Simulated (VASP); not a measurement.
Wanted: the native input for a VASP 6.6.1 run.

```
Task                   : single point
Functional             : PBE
Potentials or basis    : VASP PAW PBE potentials, release 64 (Al, N)
Cutoff                 : 600 eV
k mesh                 : 4 × 4 × 7
Occupations            : gaussian, width 0.2 eV
Spin                   : no spin polarisation
Dipole correction      : no
Further INCAR settings : ALGO = Normal; EDIFF = 1e-06; NBANDS = 15
```

The structure of Al3N lies in POSCAR:

```
Al3N
1.0
    4.9706635917      0.0000000000      0.0000000000
    0.0000000000      4.9706635917      0.0000000000
    0.0000000000      0.0000000000      2.5844559874
Al N
3 1
Direct
    0.0000000000      0.5000000000      0.5000000000
    0.5000000000      0.0000000000      0.5000000000
    0.0000000000      0.0000000000      0.5000000000
    0.5000000000      0.5000000000      0.0000000000
```

The cell was generated, and may not be a known phase.

The input as run:

INCAR

```
PREC = Accurate ; ENCUT = 600
EDIFF = 1E-6 ; ISMEAR = 0
SIGMA = 0.2 ; LREAL = False
LASPH = True ; NELM = 120
ALGO = Normal ; ISIF = 2
LWAVE = False ; LCHARG = False
GGA = PE ; NBANDS = 15
GGA_COMPAT = False
```

KPOINTS

```
regular mesh
0
Gamma
  4 4 7
```

Potentials or basis: VASP PAW PBE potentials, release 64 (Al, N).

Launch:

```bash
$ cat potpaw_PBE.64/Al/POTCAR potpaw_PBE.64/N/POTCAR > POTCAR
$ mpirun -np 1 vasp_std > vasp.out
```

It gave:

```
Pressure               : 0.1 GPa
Band gap on the k mesh : zero (bands 7 and 8 overlap by 1.49 eV)
```

Wall time 22 s on 1 thread of Intel Xeon 8481C (shared host), peak memory 0.19 GiB.
